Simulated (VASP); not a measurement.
Set up this calculation in VASP 6.6.1, as the native input.

```
Task                   : electric field gradients
Functional             : PBE
Potentials or basis    : VASP PAW PBE potentials, release 64 (Ga_d)
Cutoff                 : 400 eV
k mesh                 : 14 × 14 × 16
Occupations            : fermi-dirac, width 0.05 eV
Spin                   : no spin polarisation
Dipole correction      : no
Further INCAR settings : ALGO = Normal; EDIFF = 1e-08; NBANDS = 12; ISYM = 0
```

The structure of Ga lies in POSCAR:

```
Ga
1.0
   -1.4132982842      1.4132982842      2.2437620196
    1.4132982842     -1.4132982842      2.2437620196
    1.4132982842      1.4132982842     -2.2437620196
Ga
1
Direct
    0.0000000000      0.0000000000      0.0000000000
```

One way to write it, as run:

INCAR

```
SYSTEM = Ga
PREC     = Accurate       ! precision mode
ENCUT    = 400            ! plane-wave cutoff, eV
EDIFF    = 1E-8           ! SCF threshold, eV
ISMEAR   = -1             ! smearing method
SIGMA    = 0.05           ! smearing width, eV
LREAL    = .False.        ! projectors in reciprocal space
LASPH    = .True.         ! aspherical terms in the spheres
NELM     = 120            ! most SCF steps
ALGO     = Normal         ! electronic algorithm
ISIF     = 2              ! what is computed and relaxed
LWAVE    = .False.        ! write WAVECAR
LCHARG   = .False.        ! write CHGCAR
GGA      = PE             ! functional
LEFG     = .True.       
ISYM     = 0            
NBANDS   = 12             ! bands
GGA_COMPAT= .False.
```

KPOINTS

```
regular mesh
0
Gamma
  14 14 16
  0 0 0
```

Potentials or basis: VASP PAW PBE potentials, release 64 (Ga_d).

Launch:

```bash
$ cat potpaw_PBE.64/Ga_d/POTCAR > POTCAR
$ mpirun -np 1 vasp_std > vasp.out
```

It gave:

* Pressure: 2.6 GPa
* Band gap on the k mesh: zero (an odd number of electrons rules out a gap without spin polarisation)
* Largest electric field gradient by atom: Ga +19.7 V/Å²

Caveat: without QUAD_EFG the Cq values of the log hold for a quadrupole moment of 1 mb, not for the nuclei.

Run time: 3.9 min on 1 thread of Oxide Virtual Turin-like Processor, with other jobs on the host, peak memory 0.29 GiB.
